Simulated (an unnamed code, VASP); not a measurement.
## Two plane-wave programs on EuRe3

Contents of INCAR:

```
ALGO = Normal
EDIFF = 1E-6
ENCUT = 520
GGA = PS
ISIF = 2
ISMEAR = 0
ISPIN = 2
LASPH = T
LCHARG = T
LELF = T
LMAXMIX = 6
LORBIT = 11
LREAL = F
LVHAR = T
LWAVE = F
MAGMOM = 6.77 0 0 0
NBANDS = 31
NELM = 150
PREC = Accurate
SIGMA = 0.05
```

The input KPOINTS:

```
k-points
0
Gamma
  8 8 8
```

The input POSCAR:

```
EuRe3
1.0
    4.0368003968      0.0000000000      0.0000000000
    0.0000000000      4.0368003968      0.0000000000
    0.0000000000      0.0000000000      4.0368003968
Eu Re
1 3
Direct
    0.0000000000      0.0000000000      0.0000000000
    0.0000000000      0.5000000000      0.5000000000
    0.5000000000      0.5000000000      0.0000000000
    0.5000000000      0.0000000000      0.5000000000
```

Input for the unnamed code:

```yaml
crystal:
  lattice:
    - [4.0368003968, 0.0, 0.0]
    - [0.0, 4.0368003968, 0.0]
    - [0.0, 0.0, 4.0368003968]
  atoms:
    - { symbol: Eu, position: [0.0, 0.0, 0.0], spin: 6.77 }
    - { symbol: Re, position: [0.0, 0.5, 0.5] }
    - { symbol: Re, position: [0.5, 0.5, 0.0] }
    - { symbol: Re, position: [0.5, 0.0, 0.5] }
basis:
  ecutwfc: 420
  ecutrho_ratio: 4
kpoints:
  mp_grid: { grid: [8, 8, 8] }
hamiltonian:
  xc: pbesol
scf:
  occupations: { method: gaussian, width: 0.05 }
output:
  forces: true
  stress: true
  eigenvalues: true
  populations: true
magnetization:
  spin_polarized: true
```

Alike in both runs: task single point; functional PBEsol; k mesh 8 × 8 × 8; occupations gaussian, width 0.05 eV; collinear spin.

|  | VASP | unnamed code |
| --- | --- | --- |
| version | VASP 6.6.1 | unnamed code |
| potentials or method | VASP PAW PBE potentials, release 64 (Eu, Re) | scalar-relativistic, plane waves, PAW |
| plane-wave cutoff (eV) | 520 | 420 |
| valence electrons in the cell | 38 | 62 |

|  | VASP | unnamed code | unnamed code less VASP |
| --- | --- | --- | --- |
| pressure (GPa) | 5.1 | 4.6 | -0.48 |
| net moment per atom (μB) | 1.49 | 1.49 | -0.002 |
| size of the moment on the site where the two differ most (μB) | 6.10 | 6.14 | +0.039 |

VASP's potentials were made for PBE, not for PBEsol. Site moments also hang on the region over which each program counts them. VASP's potentials hold 38 valence electrons a cell and the unnamed code's 62, so a difference there can come from the potentials and not from the codes.

Spin-orbit coupling is off throughout.
